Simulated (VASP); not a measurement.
# SnGe2 (P3m1) in VASP: notebook

Runs on SnGe2. Level: PBE. Tasks: single point, relaxation of cell and atoms.

All numbers are computed with VASP 6.6.1; they aren't measurements. Logs are shortened: lines on timing, memory, paths and dates and some standing lists are left out, and cuts for length are marked.

## 1. The cell of the first run

Symmetry: P3m1, No. 156, trigonal system. The conventional cell has a = 4.302 Å, b = 4.302 Å, c = 10.489 Å, α = 90.00°, β = 90.00°, γ = 120.00°. Within 3.4 Å of Ge (site symmetry 3m) lie 3 Ge at 2.59 Å and 1 Sn at 2.70 Å. Within 3.3 Å of Ge (site symmetry 3m) lie 1 Ge at 2.50 Å and 3 Sn at 2.65 Å. Within 3.5 Å of Ge (site symmetry 3m) lie 4 Sn at 2.66 to 2.68 Å. Within 3.3 Å of Ge (site symmetry 3m) lie 4 Ge at 2.50 to 2.59 Å. Sn (site symmetry 3m) has 4 Ge at 2.65 to 2.68 Å within 3.5 Å. Sn (site symmetry 3m) has 4 Ge at 2.66 to 2.70 Å within 3.5 Å.

## 2. Single point, PBE

INCAR reads:

```
PREC = Accurate
ENCUT = 520
EDIFF = 1E-6
ISMEAR = -1
SIGMA = 0.02
LREAL = F
LASPH = T
NELM = 60
ALGO = Normal
ISIF = 2
LWAVE = F
LCHARG = F
GGA = PE
NBANDS = 51
```

KPOINTS reads:

```
Automatic mesh
0
Gamma
  6 6 2
```

POSCAR reads:

```
SnGe2
1.0
    4.3024674362      0.0000000000      0.0000000000
   -2.1512337181      3.7260460987      0.0000000000
    0.0000000000      0.0000000000     10.4886389455
Ge Sn
4 2
Direct
    0.0000000000      0.0000000000     -0.0127620378
    0.6666666667      0.3333333333      0.6785351493
    0.3333333333      0.6666666667      0.3338188070
    0.6666666667      0.3333333333      0.9168426273
    0.3333333333      0.6666666667      0.5893224072
    0.0000000000      0.0000000000      0.2442430469
```

Potentials or basis: VASP PAW PBE potentials, release 64 (Ge_d, Sn_d).

On the command line:

```
cat potpaw_PBE.64/Ge_d/POTCAR potpaw_PBE.64/Sn_d/POTCAR > POTCAR
mpirun -np 1 vasp_std > vasp.out
```

OUTCAR:

```text
PREC = Accurate
   ENCUT = 520
   EDIFF = 1E-6
   ISMEAR = -1
   LREAL = F
   LASPH = T
   NELM = 60
   ISIF = 2
   GGA = PE

 ion  position               nearest neighbor table
   1  0.000  0.000  0.987-   4 2.59   4 2.59   4 2.59   6 2.70
   2  0.667  0.333  0.679-   4 2.50   5 2.65   5 2.65   5 2.65
   3  0.333  0.667  0.334-   6 2.66   6 2.66   6 2.66   5 2.68
   4  0.667  0.333  0.917-   2 2.50   1 2.59   1 2.59   1 2.59
   5  0.333  0.667  0.589-   2 2.65   2 2.65   2 2.65   3 2.68
   6  0.000  0.000  0.244-   3 2.66   3 2.66   3 2.66   1 2.70

  LATTYP: Found a hexagonal cell.
 ALAT       =     4.3024674362
 C/A-ratio  =     2.4378194841

  Lattice vectors:

 A1 = (   4.3024674362,   0.0000000000,   0.0000000000)
 A2 = (  -2.1512337181,   3.7260460987,   0.0000000000)
 A3 = (   0.0000000000,   0.0000000000,  10.4886389455)

Analysis of symmetry for initial positions (statically):
=====================================================================
 Subroutine PRICEL returns:
 Original cell was already a primitive cell.

 Routine SETGRP: Setting up the symmetry group for a
 hexagonal supercell.

 Subroutine GETGRP returns: Found  6 space group operations
 (whereof  6 operations were pure point group operations)
 out of a pool of 24 trial point group operations.

The static configuration has the point symmetry C_3v.

Analysis of symmetry for dynamics (positions and initial velocities):
=====================================================================
 Subroutine PRICEL returns:
 Original cell was already a primitive cell.

 Routine SETGRP: Setting up the symmetry group for a
 hexagonal supercell.

 Subroutine GETGRP returns: Found  6 space group operations
 (whereof  6 operations were pure point group operations)
 out of a pool of 24 trial point group operations.

The dynamic configuration has the point symmetry C_3v.

 Subroutine INISYM returns: Found  6 space group operations
 (whereof  6 operations are pure point group operations),
 and found     1 'primitive' translations

----------------------------------------------------------------------------------------

                                     Primitive cell

  volume of cell :     168.1454

  direct lattice vectors                    reciprocal lattice vectors
     4.302467436  0.000000000  0.000000000     0.232424769  0.134190503  0.000000000
    -2.151233718  3.726046099  0.000000000     0.000000000  0.268381006  0.000000000
     0.000000000  0.000000000 10.488638945     0.000000000  0.000000000  0.095341255

  length of vectors
     4.302467436  4.302467436 10.488638945     0.268381006  0.268381006  0.095341255

  position of ions in fractional coordinates (direct lattice)
     0.000000000  0.000000000  0.987237962
     0.666666667  0.333333333  0.678535149
     0.333333333  0.666666667  0.333818807
     0.666666667  0.333333333  0.916842627
     0.333333333  0.666666667  0.589322407
     0.000000000  0.000000000  0.244243047

  ion indices of the primitive-cell ions
   primitive index   ion index
                 1           1
                 2           2
                 3           3
                 4           4
                 5           5
                 6           6

----------------------------------------------------------------------------------------

 KPOINTS: Automatic mesh

Automatic generation of k-mesh.
 Grid dimensions read from file:
 generate k-points for:    6    6    2

 Generating k-lattice:

  Cartesian coordinates                     Fractional coordinates (reciprocal lattice)
     0.038737462  0.022365084  0.000000000     0.166666667  0.000000000  0.000000000
     0.000000000  0.044730168  0.000000000     0.000000000  0.166666667  0.000000000
     0.000000000  0.000000000  0.047670627     0.000000000  0.000000000  0.500000000

  Length of vectors
     0.044730168  0.044730168  0.047670627

  Shift w.r.t. Gamma in fractional coordinates (k-lattice)
     0.000000000  0.000000000  0.000000000

 Subroutine IBZKPT returns following result:
 ===========================================

 Found     14 irreducible k-points:

 Following reciprocal coordinates:
            Coordinates               Weight
  0.000000  0.000000  0.000000      1.000000
  0.166667 -0.000000  0.000000      6.000000
  0.333333  0.000000  0.000000      6.000000
  0.500000  0.000000  0.000000      3.000000
  0.166667  0.166667  0.000000      6.000000
  0.333333  0.166667  0.000000     12.000000
  0.333333  0.333333  0.000000      2.000000
  0.000000  0.000000  0.500000      1.000000
  0.166667 -0.000000  0.500000      6.000000
  0.333333  0.000000  0.500000      6.000000
  0.500000  0.000000  0.500000      3.000000
  0.166667  0.166667  0.500000      6.000000
  0.333333  0.166667  0.500000     12.000000
  0.333333  0.333333  0.500000      2.000000
   k-points           NKPTS =     14   k-points in BZ     NKDIM =     14   number of bands    NBANDS=     51
   number of dos      NEDOS =    301   number of ions     NIONS =      6
   total plane-waves  NPLWV =  81920
   dimension x,y,z NGX =    32 NGY =   32 NGZ =   80
   dimension x,y,z NGXF=    64 NGYF=   64 NGZF=  160
   ions per type =               4   2
   NGX,Y,Z   is equivalent  to a cutoff of  12.36, 12.36, 12.68 a.u.
   NGXF,Y,Z  is equivalent  to a cutoff of  24.73, 24.73, 25.36 a.u.
 SYSTEM =  unknown system
   PREC   = accura    normal or accurate (medium, high low for compatibility)
   ISTART =      0    job   : 0-new  1-cont  2-samecut
   ICHARG =      2    charge: 1-file 2-atom 10-const
   ISPIN  =      1    spin polarized calculation?
   LNONCOLLINEAR =      F non collinear calculations
   LSORBIT =      F    spin-orbit coupling
   LASPH  =      T    aspherical Exc in radial PAW
   ENCUT  =  520.0 eV  38.22 Ry    6.18 a.u.   8.00  8.00 19.50*2*pi/ulx,y,z
   NELM   =     60;   NELMIN=  2; NELMDL= -5     # of ELM steps
   EDIFF  = 0.1E-05   stopping-criterion for ELM
   LREAL  =      F    real-space projection
   EDIFFG = 0.1E-04   stopping-criterion for IOM
   NSW    =      0    number of steps for IOM
   IBRION =     -1    ionic relax: 0-MD 1-quasi-New 2-CG
   NFREE  =      0    steps in history (QN), initial steepest desc. (CG)
   ISIF   =      2    stress and relaxation
   ISYM   =      2    0-nonsym 1-usesym 2-fastsym
   POTIM  = 0.5000    time-step for ionic-motion
   TEBEG  =    0.0;   TEEND  =   0.0 temperature during run
   PSTRESS=    0.0 pullay stress
   NELECT =      84.0000    total number of electrons
   NUPDOWN=      -1.0000    fix difference up-down
   EMIN   =  10.00;   EMAX   =-10.00  energy-range for DOS
   EFERMI =   0.00;   METHOD = LEGACY
   ISMEAR =    -1;   SIGMA  =   0.02  broadening in eV -4-tet -1-fermi 0-gaus
   EFERMI_NEDOS =   21; number of points for ismear=-14 and -15
   IALGO  =     38    algorithm
   IMIX   =      4    mixing-type and parameters
     AMIX     =   0.40;   BMIX     =  1.00
     AMIX_MAG =   1.60;   BMIX_MAG =  1.00
  volume/ion in A,a.u.               =      28.02       189.12
  Fermi-wavevector in a.u.,A,eV,Ry     =   1.298991  2.454738 22.958180  1.687379
  Thomas-Fermi vector in A             =   2.430284
   LORBIT       =      0    0 simple, 1 ext, 2 COOP (PROOUT), +10 PAW based schemes
   GGA     = PE    functional components
   LHFCALC =     F    Hartree Fock is set to
   AEXX    =    0.0000 exact exchange contribution
   IVDW    =     0    specifies the selected vdW correction
   LEPSILON=     F    determine dielectric tensor
   LRPA    =     F    only Hartree local field effects (RPA)
 non-spin polarized calculation
  energy-cutoff  :      520.00
  volume of cell :      168.15
 maximum number of plane-waves:      4548
 NGX is ok and might be reduce to    32
   NGX = 15   NGY = 15   NGZ = 39

 number of electron      83.9999978 magnetization

 Free energy of the ion-electron system (eV)
  ---------------------------------------------------
  ext. energy  EPLUGINS =         0.00000000
  ---------------------------------------------------
  free energy    TOTEN  =       -25.45459378 eV

  energy without entropy =      -25.45346794  energy(sigma->0) =      -25.45403086

 E-fermi :   4.5770     XC(G=0):  -9.2389

 val. band max:        4.4703723764   @ k =   0.0000   0.0000   0.5000
 cond. band min:       4.5908065253   @ k =   0.5000   0.0000   0.5000
 fundamental gap:      0.1204341489
 Fermi energy:         4.5769567240

 k-point     1 :       0.0000    0.0000    0.0000
  band No.  band energies     occupation
      1     -20.1032      2.00000
      2     -20.1032      2.00000
      3     -20.0791      2.00000
      4     -20.0648      2.00000
      5     -20.0648      2.00000
      6     -20.0017      2.00000
[... 43 lines left out ...]
     50       8.1141      0.00000
     51       8.3836      0.00000

 k-point     2 :       0.1667   -0.0000    0.0000
  band No.  band energies     occupation
      1     -20.1102      2.00000
      2     -20.1095      2.00000
      3     -20.0814      2.00000
      4     -20.0562      2.00000
      5     -20.0560      2.00000
      6     -19.9984      2.00000
[... 43 lines left out ...]
     50       8.5741      0.00000
     51       8.5807      0.00000

 k-point     3 :       0.3333    0.0000    0.0000
  band No.  band energies     occupation
      1     -20.1189      2.00000
      2     -20.1139      2.00000
      3     -20.0880      2.00000
      4     -20.0500      2.00000
      5     -20.0452      2.00000
      6     -19.9874      2.00000
[... 43 lines left out ...]
     50       9.3409      0.00000
     51       9.6085      0.00000
[... 487 lines left out ...]
 k-point    13 :       0.3333    0.1667    0.5000
  band No.  band energies     occupation
      1     -20.1310      2.00000
      2     -20.1083      2.00000
      3     -20.0896      2.00000
      4     -20.0446      2.00000
      5     -20.0382      2.00000
      6     -19.9891      2.00000
[... 43 lines left out ...]
     50       9.3577      0.00000
     51       9.6454      0.00000

 k-point    14 :       0.3333    0.3333    0.5000
  band No.  band energies     occupation
      1     -20.1381      2.00000
      2     -20.1062      2.00000
      3     -20.0888      2.00000
      4     -20.0372      2.00000
      5     -20.0325      2.00000
      6     -19.9923      2.00000
[... 43 lines left out ...]
     50       9.5423      0.00000
     51      10.0579      0.00000

------------------------ aborting loop because EDIFF is reached ----------------------------------------

  FORCE on cell =-STRESS in cart. coord.  units (eV):
  Direction    XX          YY          ZZ          XY          YZ          ZX
  --------------------------------------------------------------------------------------
  -------------------------------------------------------------------------------------
  Total       -0.0231679     -0.0231679     -0.0365209      0.0000000      0.0000000      0.0000000
  in kB       -0.2207560     -0.2207560     -0.3479905      0.0000000      0.0000000      0.0000000
  external PRESSURE =      -0.2631675 kB  Pullay stress =       0.0000000 kB

 VOLUME and BASIS-vectors are now :
 -----------------------------------------------------------------------------
  energy-cutoff  :      520.00
  volume of cell :      168.15
      direct lattice vectors                 reciprocal lattice vectors
     4.302467436  0.000000000  0.000000000     0.232424769  0.134190503  0.000000000
    -2.151233718  3.726046099  0.000000000     0.000000000  0.268381006  0.000000000
     0.000000000  0.000000000 10.488638945     0.000000000  0.000000000  0.095341255

 POSITION                                       TOTAL-FORCE (eV/Angst)
 -----------------------------------------------------------------------------------
      0.00000      0.00000     10.35478        -0.000000      0.000000      0.004779
      2.15123      1.24202      7.11691         0.000000     -0.000000     -0.000386
     -0.00000      2.48403      3.50130        -0.000000     -0.000000     -0.000405
      2.15123      1.24202      9.61643         0.000000     -0.000000     -0.003783
     -0.00000      2.48403      6.18119        -0.000000      0.000000     -0.001304
      0.00000      0.00000      2.56178         0.000000      0.000000      0.001100
 -----------------------------------------------------------------------------------
    total drift:                               -0.000005      0.000002      0.001521

  FREE ENERGIE OF THE ION-ELECTRON SYSTEM (eV)
  ---------------------------------------------------
  free  energy   TOTEN  =       -25.4545937756 eV

  energy  without entropy=      -25.4534679368  energy(sigma->0) =      -25.45403086
```

It took 3.5 min on 1 thread of Intel Xeon 8259CL, shared host; peak memory 0.32 GiB.

Results:

```yaml
Free_energy: -25.4546 eV
Pressure: 0.0 GPa
Largest_force: 0.005 eV/Å
Band_gap_on_the_k_mesh: zero (bands 42 and 43 overlap by 0.27 eV)
```

Forces in eV/Å, atoms in the order of the input:
```
Ge   0.000  0.000  0.005
Ge   0.000  0.000  0.000
Ge   0.000  0.000  0.000
Ge   0.000  0.000 -0.004
Sn   0.000  0.000 -0.001
Sn   0.000  0.000  0.001
```

Caveat: semilocal functionals underestimate gaps, and a narrow one can read as zero; spin-orbit coupling is left out, which moves the levels of the heavy elements.

## 3. Relaxation of cell and atoms, PBE

This run uses another cell than the first one, of 24.83 Å³/atom.

INCAR reads:

```
SYSTEM = SnGe2
ALGO = Normal
EDIFF = 1E-6
EDIFFG = -0.005
ENCUT = 600
GGA = PE
IBRION = 2
ISIF = 3
ISMEAR = -1
LASPH = .TRUE.
LCHARG = .FALSE.
LREAL = .FALSE.
LWAVE = .FALSE.
NELM = 60
NSW = 80
PREC = Accurate
SIGMA = 0.02
```

KPOINTS reads:

```
k-points
0
G
  6 6 2
  0 0 0
```

POSCAR reads:

```
SnGe2
1.0
    4.1260293890      0.0000000000      0.0000000000
   -2.0630146945      3.5732462676      0.0000000000
    0.0000000000      0.0000000000     10.1066666667
Ge Sn
4 2
Direct
    0.0000000000      0.0000000000      0.0000000000
    0.6666666667      0.3333333333      0.6666666667
    0.3333333333      0.6666666667      0.3333333333
    0.6666666667      0.3333333333      0.9166666667
    0.3333333333      0.6666666667      0.5833333333
    0.0000000000      0.0000000000      0.2500000000
```

Potentials or basis: VASP PAW PBE potentials, release 64 (Ge_d, Sn_d).

On the command line:

```
cat potpaw_PBE.64/Ge_d/POTCAR potpaw_PBE.64/Sn_d/POTCAR > POTCAR
mpirun -np 1 vasp_std > vasp.out
```

Run time: 27 min. Hardware: 1 thread of Intel Xeon 8259CL, shared host; peak memory 0.39 GiB.

Results (log left out):

- Free energy: -25.4531 eV
- Relaxed volume: 28.01 Å³/atom
- Relaxed cell: a = 4.302 Å, b = 4.302 Å, c = 10.485 Å, α = 90.00°, β = 90.00°, γ = 120.00°
- Space group after relaxing (to 0.1 Å): P3m1 (No. 156)
- Energy gained by relaxing: 101.4 meV/atom
- Ionic steps: 11
- Pressure after relaxing: 0.0 GPa
- Largest force after relaxing: 0.005 eV/Å
- Band gap on the k mesh: zero (bands 42 and 43 overlap by 0.27 eV)

Forces on the atoms (eV/Å):
```
Ge   0.000  0.000 -0.001
Ge   0.000  0.000  0.002
Ge   0.000  0.000  0.003
Ge   0.000  0.000  0.000
Sn   0.000  0.000 -0.005
Sn   0.000  0.000  0.001
```

Step by step:
| step | energy change (eV) | largest force (eV/Å) | pressure (GPa) | volume (Å³) |
| --- | --- | --- | --- | --- |
| 1 | 0.0000 | 1.3384 | 8.41 | 149.01 |
| 2 | -0.4829 | 0.3195 | -2.45 | 178.92 |
| 3 | -0.5492 | 0.5327 | -0.36 | 170.10 |
| 4 | -0.5772 | 0.3521 | -0.20 | 169.34 |
| 5 | -0.6017 | 0.2390 | 0.13 | 167.89 |
| 6 | -0.6019 | 0.2401 | 0.14 | 167.73 |
| 7 | -0.6075 | 0.1172 | -0.01 | 168.25 |
| 8 | -0.6075 | 0.1050 | -0.04 | 168.31 |
| 9 | -0.6081 | 0.0552 | -0.01 | 168.20 |
| 10 | -0.6083 | 0.0083 | -0.03 | 168.24 |
| 11 | -0.6083 | 0.0046 | 0.02 | 168.08 |

Final structure:
```yaml
crystal:
  lattice:
    - [4.30244, 0.00000, 0.00000]
    - [-2.15122, 3.72602, 0.00000]
    - [0.00000, 0.00000, 10.48451]
  atoms:
    - { symbol: Ge, position: [0.00000, 0.00000, 0.98725] }
    - { symbol: Ge, position: [0.66667, 0.33333, 0.67847] }
    - { symbol: Ge, position: [0.33333, 0.66667, 0.33380] }
    - { symbol: Ge, position: [0.66667, 0.33333, 0.91683] }
    - { symbol: Sn, position: [0.33333, 0.66667, 0.58936] }
    - { symbol: Sn, position: [0.00000, 0.00000, 0.24428] }
```

Levels at points of the mesh, in eV from the Fermi level:
| k point | band 39 | band 40 | band 41 | band 42 | band 43 | band 44 | band 45 | band 46 |
| --- | --- | --- | --- | --- | --- | --- | --- | --- |
| (0.00, 0.00, 0.00) | -0.65 | -0.65 | 0.09 | 0.16 | 0.22 | 0.22 | 0.64 | 2.53 |
| (0.50, 0.00, 0.00) | -2.55 | -2.41 | -1.60 | -1.40 | 0.78 | 1.01 | 1.47 | 1.69 |
| (0.00, 0.00, 0.50) | -0.42 | -0.35 | -0.35 | -0.11 | -0.11 | 0.67 | 1.05 | 2.98 |
| (0.50, 0.00, 0.50) | -2.43 | -2.06 | -1.05 | -1.02 | 0.01 | 1.00 | 1.40 | 2.61 |

Caveat: semilocal functionals underestimate gaps, and a narrow one can read as zero; spin-orbit coupling is left out, which moves the levels of the heavy elements.

The gap in the log of VASP goes by the Fermi energy; the results here count the filled bands.